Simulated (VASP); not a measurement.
# MoS2 (P6_3/mmc) in VASP: a series of runs

Runs on MoS2. Level: PBE. Tasks: single point, relaxation of cell and atoms.

Everything below comes from runs of VASP 6.6.1. Logs are shortened: lines on timing, memory, paths and dates and some standing lists are left out, and cuts for length are marked.

## 1. The cell of the first run

The structure is hexagonal, space group P6_3/mmc (No. 194). The conventional cell has a = 3.185 Å, b = 3.185 Å, c = 14.791 Å, α = 90.00°, β = 90.00°, γ = 120.00°. Within 3.2 Å of Mo (site symmetry -6m2) lie 6 S at 2.41 Å and 6 Mo at 3.19 Å. S (site symmetry 3m) has 3 Mo at 2.41 Å and 7 S at 3.13 to 3.19 Å within 3.2 Å.

## 2. Single point, PBE

File INCAR:

```
  PREC = Accurate
  ENCUT = 520
  EDIFF = 1E-7
  ISMEAR = 0
  SIGMA = 0.02
  LREAL = False
  LASPH = True
  NELM = 80
  ALGO = Normal
  ISIF = 2
  LWAVE = False
  LCHARG = True
  GGA = PE
  LELF = True
  LVHAR = True
  NBANDS = 35
```

File KPOINTS:

```
regular mesh
0
Gamma
  12 12 2
```

File POSCAR:

```
MoS2
1.0
    3.1851397943      0.0000000029      0.0000000000
   -1.5925698996      2.7584119750      0.0000000000
    0.0000000000      0.0000000000     14.7908741452
Mo S
2 4
Direct
    0.6666666667      0.3333333333      0.2500000000
    0.3333333333      0.6666666667      0.7500000000
    0.6666666667      0.3333333333      0.6443534287
    0.3333333333      0.6666666667      0.3556465713
    0.6666666667      0.3333333333      0.8556465713
    0.3333333333      0.6666666667      0.1443534287
```

Potentials or basis: VASP PAW PBE potentials, release 64 (Mo_sv, S).

The run is started by

```
> cat potpaw_PBE.64/Mo_sv/POTCAR potpaw_PBE.64/S/POTCAR > POTCAR
> mpirun -np 1 vasp_std > vasp.out
```

OUTCAR:

```text
PREC = Accurate
   ENCUT = 520
   EDIFF = 1E-7
   ISMEAR = 0
   LREAL = False
   LASPH = True
   NELM = 80
   ISIF = 2
   GGA = PE

 ion  position               nearest neighbor table
   1  0.667  0.333  0.250-   4 2.41   6 2.41   4 2.41   6 2.41   4 2.41   6 2.41
   2  0.333  0.667  0.750-   3 2.41   5 2.41   3 2.41   5 2.41   3 2.41   5 2.41
   3  0.667  0.333  0.644-   2 2.41   2 2.41   2 2.41
   4  0.333  0.667  0.356-   1 2.41   1 2.41   1 2.41
   5  0.667  0.333  0.856-   2 2.41   2 2.41   2 2.41
   6  0.333  0.667  0.144-   1 2.41   1 2.41   1 2.41

  LATTYP: Found a hexagonal cell.
 ALAT       =     3.1851397943
 C/A-ratio  =     4.6437127098

  Lattice vectors:

 A1 = (   3.1851397943,   0.0000000029,   0.0000000000)
 A2 = (  -1.5925698996,   2.7584119750,   0.0000000000)
 A3 = (   0.0000000000,   0.0000000000,  14.7908741452)

Analysis of symmetry for initial positions (statically):
=====================================================================
 Subroutine PRICEL returns:
 Original cell was already a primitive cell.

 Routine SETGRP: Setting up the symmetry group for a
 hexagonal supercell.

 Subroutine GETGRP returns: Found 24 space group operations
 (whereof 12 operations were pure point group operations)
 out of a pool of 24 trial point group operations.

The static configuration has the point symmetry D_3d.
 The point group associated with its full space group is D_6h.

Analysis of symmetry for dynamics (positions and initial velocities):
=====================================================================
 Subroutine PRICEL returns:
 Original cell was already a primitive cell.

 Routine SETGRP: Setting up the symmetry group for a
 hexagonal supercell.

 Subroutine GETGRP returns: Found 24 space group operations
 (whereof 12 operations were pure point group operations)
 out of a pool of 24 trial point group operations.

The dynamic configuration has the point symmetry D_3d.
 The point group associated with its full space group is D_6h.

 Subroutine INISYM returns: Found 24 space group operations
 (whereof 12 operations are pure point group operations),
 and found     1 'primitive' translations

----------------------------------------------------------------------------------------

                                     Primitive cell

  volume of cell :     129.9516

  direct lattice vectors                    reciprocal lattice vectors
     3.185139794  0.000000003  0.000000000     0.313957962  0.181263714  0.000000000
    -1.592569900  2.758411975  0.000000000    -0.000000000  0.362527428  0.000000000
     0.000000000  0.000000000 14.790874145     0.000000000  0.000000000  0.067609256

  length of vectors
     3.185139794  3.185139794 14.790874145     0.362527428  0.362527428  0.067609256

  position of ions in fractional coordinates (direct lattice)
     0.666666667  0.333333333  0.250000000
     0.333333333  0.666666667  0.750000000
     0.666666667  0.333333333  0.644353429
     0.333333333  0.666666667  0.355646571
     0.666666667  0.333333333  0.855646571
     0.333333333  0.666666667  0.144353429

  ion indices of the primitive-cell ions
   primitive index   ion index
                 1           1
                 2           2
                 3           3
                 4           4
                 5           5
                 6           6

----------------------------------------------------------------------------------------

 KPOINTS: regular mesh

Automatic generation of k-mesh.
 Grid dimensions read from file:
 generate k-points for:   12   12    2

 Generating k-lattice:

  Cartesian coordinates                     Fractional coordinates (reciprocal lattice)
     0.026163164  0.015105310  0.000000000     0.083333333  0.000000000  0.000000000
    -0.000000000  0.030210619  0.000000000    -0.000000000  0.083333333  0.000000000
     0.000000000  0.000000000  0.033804628     0.000000000  0.000000000  0.500000000

  Length of vectors
     0.030210619  0.030210619  0.033804628

  Shift w.r.t. Gamma in fractional coordinates (k-lattice)
     0.000000000  0.000000000  0.000000000

 Subroutine IBZKPT returns following result:
 ===========================================

 Found     38 irreducible k-points:

 Following reciprocal coordinates:
            Coordinates               Weight
  0.000000  0.000000  0.000000      1.000000
  0.083333  0.000000  0.000000      6.000000
  0.166667  0.000000  0.000000      6.000000
  0.250000  0.000000  0.000000      6.000000
  0.333333 -0.000000  0.000000      6.000000
  0.416667  0.000000  0.000000      6.000000
[... 16 lines left out ...]
  0.250000  0.000000  0.500000      6.000000
  0.333333 -0.000000  0.500000      6.000000
 [... further k-points ...]
   k-points           NKPTS =     38   k-points in BZ     NKDIM =     38   number of bands    NBANDS=     35
   number of dos      NEDOS =    301   number of ions     NIONS =      6
   total plane-waves  NPLWV =  64512
   dimension x,y,z NGX =    24 NGY =   24 NGZ =  112
   dimension x,y,z NGXF=    48 NGYF=   48 NGZF=  224
   ions per type =               2   4
   NGX,Y,Z   is equivalent  to a cutoff of  12.53, 12.53, 12.59 a.u.
   NGXF,Y,Z  is equivalent  to a cutoff of  25.05, 25.05, 25.18 a.u.
 SYSTEM =  unknown system
   PREC   = accura    normal or accurate (medium, high low for compatibility)
   ISTART =      0    job   : 0-new  1-cont  2-samecut
   ICHARG =      2    charge: 1-file 2-atom 10-const
   ISPIN  =      1    spin polarized calculation?
   LNONCOLLINEAR =      F non collinear calculations
   LSORBIT =      F    spin-orbit coupling
   LASPH  =      T    aspherical Exc in radial PAW
   ENCUT  =  520.0 eV  38.22 Ry    6.18 a.u.   5.92  5.92 27.50*2*pi/ulx,y,z
   NELM   =     80;   NELMIN=  2; NELMDL= -5     # of ELM steps
   EDIFF  = 0.1E-06   stopping-criterion for ELM
   LREAL  =      F    real-space projection
   EDIFFG = 0.1E-05   stopping-criterion for IOM
   NSW    =      0    number of steps for IOM
   IBRION =     -1    ionic relax: 0-MD 1-quasi-New 2-CG
   NFREE  =      0    steps in history (QN), initial steepest desc. (CG)
   ISIF   =      2    stress and relaxation
   ISYM   =      2    0-nonsym 1-usesym 2-fastsym
   POTIM  = 0.5000    time-step for ionic-motion
   TEBEG  =    0.0;   TEEND  =   0.0 temperature during run
   PSTRESS=    0.0 pullay stress
   NELECT =      52.0000    total number of electrons
   NUPDOWN=      -1.0000    fix difference up-down
   EMIN   =  10.00;   EMAX   =-10.00  energy-range for DOS
   EFERMI =   0.00;   METHOD = LEGACY
   ISMEAR =     0;   SIGMA  =   0.02  broadening in eV -4-tet -1-fermi 0-gaus
   EFERMI_NEDOS =   21; number of points for ismear=-14 and -15
   IALGO  =     38    algorithm
   IMIX   =      4    mixing-type and parameters
     AMIX     =   0.40;   BMIX     =  1.00
     AMIX_MAG =   1.60;   BMIX_MAG =  1.00
  volume/ion in A,a.u.               =      21.66       146.16
  Fermi-wavevector in a.u.,A,eV,Ry     =   1.206374  2.279717 19.801093  1.455339
  Thomas-Fermi vector in A             =   2.342043
   LORBIT       =      0    0 simple, 1 ext, 2 COOP (PROOUT), +10 PAW based schemes
   GGA     = PE    functional components
   LHFCALC =     F    Hartree Fock is set to
   AEXX    =    0.0000 exact exchange contribution
   IVDW    =     0    specifies the selected vdW correction
   LEPSILON=     F    determine dielectric tensor
   LRPA    =     F    only Hartree local field effects (RPA)
 non-spin polarized calculation
 Gauss-broadening in eV      SIGMA  =   0.02
  energy-cutoff  :      520.00
  volume of cell :      129.95
 maximum number of plane-waves:      3522
 NGX is ok and might be reduce to    24

 number of electron      51.9999999 magnetization

 Free energy of the ion-electron system (eV)
  ---------------------------------------------------
  ext. energy  EPLUGINS =         0.00000000
  ---------------------------------------------------
  free energy    TOTEN  =       -43.71544263 eV

  energy without entropy =      -43.71544263  energy(sigma->0) =      -43.71544263

 E-fermi :   5.0874     XC(G=0):  -9.4485

 val. band max:        4.8009748390   @ k =   0.0000   0.0000   0.0000
 cond. band min:       6.2580698690   @ k =   0.3333   0.3333   0.0000
 fundamental gap:      1.4570950301
 Fermi energy:         5.0874219748

 k-point     1 :       0.0000    0.0000    0.0000
  band No.  band energies     occupation
      1     -56.2750      2.00000
      2     -56.2749      2.00000
      3     -30.4125      2.00000
      4     -30.4125      2.00000
      5     -30.2108      2.00000
      6     -30.2108      2.00000
[... 27 lines left out ...]
     34       7.6022      0.00000
     35      10.4504      0.00000

 k-point     2 :       0.0833    0.0000    0.0000
  band No.  band energies     occupation
      1     -56.2725      2.00000
      2     -56.2725      2.00000
      3     -30.4076      2.00000
      4     -30.4076      2.00000
      5     -30.2360      2.00000
      6     -30.2360      2.00000
[... 27 lines left out ...]
     34       7.5320      0.00000
     35      10.8412      0.00000

 k-point     3 :       0.1667    0.0000    0.0000
  band No.  band energies     occupation
      1     -56.2657      2.00000
      2     -56.2657      2.00000
      3     -30.3941      2.00000
      4     -30.3941      2.00000
      5     -30.3045      2.00000
      6     -30.3045      2.00000
[... 27 lines left out ...]
     34       7.9454      0.00000
     35      11.4045      0.00000

 k-point     4 :       0.2500    0.0000    0.0000
  band No.  band energies     occupation
      1     -56.2565      2.00000
      2     -56.2565      2.00000
      3     -30.3969      2.00000
      4     -30.3969      2.00000
      5     -30.3757      2.00000
      6     -30.3757      2.00000
[... 27 lines left out ...]
     34       8.3750      0.00000
     35      11.7037      0.00000

 k-point     5 :       0.3333   -0.0000    0.0000
  band No.  band energies     occupation
      1     -56.2472      2.00000
      2     -56.2472      2.00000
      3     -30.4879      2.00000
      4     -30.4879      2.00000
      5     -30.3572      2.00000
      6     -30.3572      2.00000
[... 638 lines left out ...]
 k-point    22 :       0.1667    0.0000    0.5000
  band No.  band energies     occupation
      1     -56.2657      2.00000
      2     -56.2657      2.00000
      3     -30.3941      2.00000
      4     -30.3941      2.00000
      5     -30.3045      2.00000
      6     -30.3045      2.00000
[... 27 lines left out ...]
     34       7.9395      0.00000
     35      11.6532      0.00000

 k-point    23 :       0.2500    0.0000    0.5000
  band No.  band energies     occupation
      1     -56.2565      2.00000
      2     -56.2565      2.00000
      3     -30.3969      2.00000
      4     -30.3969      2.00000
      5     -30.3757      2.00000
      6     -30.3757      2.00000
[... 27 lines left out ...]
     34       8.3643      0.00000
     35      11.9397      0.00000

 k-point    24 :       0.3333   -0.0000    0.5000
  band No.  band energies     occupation
      1     -56.2472      2.00000
      2     -56.2472      2.00000
      3     -30.4879      2.00000
      4     -30.4879      2.00000
      5     -30.3572      2.00000
      6     -30.3572      2.00000
[... 27 lines left out ...]
     34       8.6741      0.00000
     35      12.0080      0.00000

 [... further k-points ...]
[... 5 lines left out ...]
  --------------------------------------------------------------------------------------
  -------------------------------------------------------------------------------------
  Total       -0.0792899     -0.0792899     -0.1170360     -0.0000000      0.0000000      0.0000000
  in kB       -0.9775683     -0.9775683     -1.4429408     -0.0000000      0.0000000      0.0000000
  external PRESSURE =      -1.1326925 kB  Pullay stress =       0.0000000 kB

 VOLUME and BASIS-vectors are now :
 -----------------------------------------------------------------------------
  energy-cutoff  :      520.00
  volume of cell :      129.95
      direct lattice vectors                 reciprocal lattice vectors
     3.185139794  0.000000003  0.000000000     0.313957962  0.181263714  0.000000000
    -1.592569900  2.758411975  0.000000000    -0.000000000  0.362527428  0.000000000
     0.000000000  0.000000000 14.790874145     0.000000000  0.000000000  0.067609256

 POSITION                                       TOTAL-FORCE (eV/Angst)
 -----------------------------------------------------------------------------------
      1.59257      0.91947      3.69772         0.000000     -0.000000      0.000000
     -0.00000      1.83894     11.09316        -0.000000      0.000000      0.000000
      1.59257      0.91947      9.53055         0.000000     -0.000000      0.011889
     -0.00000      1.83894      5.26032        -0.000000      0.000000     -0.011889
      1.59257      0.91947     12.65576         0.000000     -0.000000     -0.011889
     -0.00000      1.83894      2.13511        -0.000000      0.000000      0.011889
 -----------------------------------------------------------------------------------
    total drift:                               -0.000000      0.000000     -0.000000

  FREE ENERGIE OF THE ION-ELECTRON SYSTEM (eV)
  ---------------------------------------------------
  free  energy   TOTEN  =       -43.7154426346 eV

  energy  without entropy=      -43.7154426346  energy(sigma->0) =      -43.71544263
```

It took 3.5 min on 1 thread of AMD EPYC 7R43 (Zen 3), shared host; peak memory 0.27 GiB.

Results:

```
Free energy            : -43.7154 eV
Pressure               : -0.1 GPa
Largest force          : 0.012 eV/Å
Band gap on the k mesh : 1.46 eV (least direct gap 1.67 eV)
```

Forces on the atoms (eV/Å):
```
Mo   0.000  0.000  0.000
Mo   0.000  0.000  0.000
S    0.000  0.000  0.012
S    0.000  0.000 -0.012
S    0.000  0.000 -0.012
S    0.000  0.000  0.012
```

Caveat: this functional lacks dispersion, which binds layers or chains, so the pressure and a relaxed spacing across them are unreliable. A k mesh can miss the band edges.

[end of part 1 of 2]
